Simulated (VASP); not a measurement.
A run of VASP 6.6.1 is set up as follows.

Contents of INCAR:

```
SYSTEM = Cd2TeO
PREC = Accurate ; ENCUT = 520
EDIFF = 1E-6 ; ISMEAR = -1
SIGMA = 0.02 ; LREAL = .FALSE.
LASPH = .TRUE. ; NELM = 100
ALGO = Normal ; ISIF = 2
LWAVE = .FALSE. ; LCHARG = .TRUE.
GGA = PE ; LELF = .TRUE.
LVHAR = .TRUE. ; NBANDS = 26
```

Contents of KPOINTS:

```
regular mesh
0
G
  12 12 4
  0 0 0
```

File POSCAR:

```
Cd2TeO
1.0
    4.0745099118      0.0000000000      0.0000000000
   -2.0372549559      3.5286290916      0.0000000000
    0.0000000000      0.0000000000      7.0365440402
O Te Cd
1 1 2
Direct
    0.6666666667      0.3333333333      0.0029511384
    0.3333333333      0.6666666667      0.4822502709
    0.6666666667      0.3333333333      0.6939370449
    0.3333333333      0.6666666667      0.0708615459
```

Potentials or basis: VASP PAW PBE potentials, release 64 (O, Te, Cd).

Launch:

```console
$ cat potpaw_PBE.64/O/POTCAR potpaw_PBE.64/Te/POTCAR potpaw_PBE.64/Cd/POTCAR > POTCAR
$ mpirun -np 1 vasp_std > vasp.out
```

**Question.** What does it give for the largest force?

**Answer.** 0.086 eV/Å.

**Question.** Predict the band gap on the k mesh.

**Answer.** Zero (band 18 reaches 2.75 eV, above the bottom of band 19 at 2.40 eV).

**Question.** Estimate the pressure.

**Answer.** 0.3 GPa.

Forces on the atoms (eV/Å):
```
O    0.000  0.000  0.086
Te   0.000  0.000 -0.016
Cd   0.000  0.000 -0.082
Cd   0.000  0.000  0.013
```

Caveat: spin-orbit coupling is left out, which moves the levels of the heavy elements.

The PBE single point behind this (4 atoms in its input) took 2.3 min of wall time on one MPI rank of Intel Xeon Platinum 8259CL (Skylake/Cascade Lake). The host was shared, so the time is rough.
